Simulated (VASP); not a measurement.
Wanted: the native input for a VASP 6.6.1 run.

```
Task                   : single point
Functional             : PBE
Potentials or basis    : VASP PAW PBE potentials, release 64 (Sn_d, P)
Cutoff                 : 500 eV
k mesh                 : 3 × 3 × 3
Occupations            : gaussian, width 0.2 eV
Spin                   : no spin polarisation
Dipole correction      : no
Further INCAR settings : ALGO = Normal; EDIFF = 1e-06; NBANDS = 25
```

The structure of SnP4 lies in POSCAR:

```
SnP4
1.0
    4.9335885914      0.0000000000      0.0000000000
    0.0000000000      4.9335885914      0.0000000000
    0.0000000000      0.0000000000      4.9335885914
Sn P
1 4
Direct
    0.0000000000      0.0000000000      0.0000000000
    0.3376398759      0.3376398759      0.3376398759
    0.6623601241      0.6623601241      0.3376398759
    0.3376398759      0.6623601241      0.6623601241
    0.6623601241      0.3376398759      0.6623601241
```

The cell was generated, and may not be a known phase.

These files were run (other wordings do the same):

INCAR

```
ALGO = Normal
EDIFF = 1E-6
ENCUT = 500
GGA = PE
GGA_COMPAT = False
ISIF = 2
ISMEAR = 0
LASPH = True
LCHARG = False
LREAL = False
LWAVE = False
NBANDS = 25
NELM = 120
PREC = Accurate
SIGMA = 0.2
```

KPOINTS

```
k-points
0
Gamma
  3 3 3
```

Potentials or basis: VASP PAW PBE potentials, release 64 (Sn_d, P).

The run is started by

```bash
$ cat potpaw_PBE.64/Sn_d/POTCAR potpaw_PBE.64/P/POTCAR > POTCAR
$ mpirun -np 1 vasp_std > vasp.out
```

Results of the run:

```yaml
Pressure: 0.5 GPa
Largest_force: 0.151 eV/Å
Band_gap_on_the_k_mesh: zero (bands 17 and 18 overlap by 0.84 eV)
```

Caveat: the k points lie up to 0.42 Å⁻¹ apart, too coarse for converged energies and pressures of a metal; spin-orbit coupling is left out, which moves the levels of the heavy elements.

Run time: 8 s on 1 thread of Intel(R) Xeon(R) Processor (Emerald Rapids) (shared host), peak memory 0.2 GiB.
